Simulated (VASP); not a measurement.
Input of a VASP 6.6.1 run:

The input INCAR:

```
PREC = Accurate
ENCUT = 520
EDIFF = 1E-8
ISMEAR = -1
SIGMA = 0.05
LREAL = False
LASPH = True
NELM = 150
ALGO = Normal
ISIF = 2
LWAVE = False
LCHARG = False
ISPIN = 2
MAGMOM = 1.5
LORBIT = 11
LMAXMIX = 4
GGA = PE
LEFG = True
NBANDS = 16
```

KPOINTS

```
regular mesh
0
Gamma
  19 19 19
```

The input POSCAR:

```
V
1.0
    0.0000000000      1.9240600490      1.9240600490
    1.9240600490      0.0000000000      1.9240600490
    1.9240600490      1.9240600490      0.0000000000
V
1
Direct
    0.0000000000      0.0000000000      0.0000000000
```

Potentials or basis: VASP PAW PBE potentials, release 64 (V_sv).

The run is started by

```console
$ cat potpaw_PBE.64/V_sv/POTCAR > POTCAR
$ mpirun -np 1 vasp_std > vasp.out
```

Question: What does it give for the net moment?

Answer: 0.00 μB per cell.

Question: Estimate the pressure.

Answer: -3.9 GPa.

Caveat: the cell stands under tension; the moments typed at the start vanished in this run.

Run time: the VASP run behind this took 75 s of wall time on one MPI rank of Intel Xeon Platinum 8259CL (Skylake/Cascade Lake). The host was shared, so the time is rough.
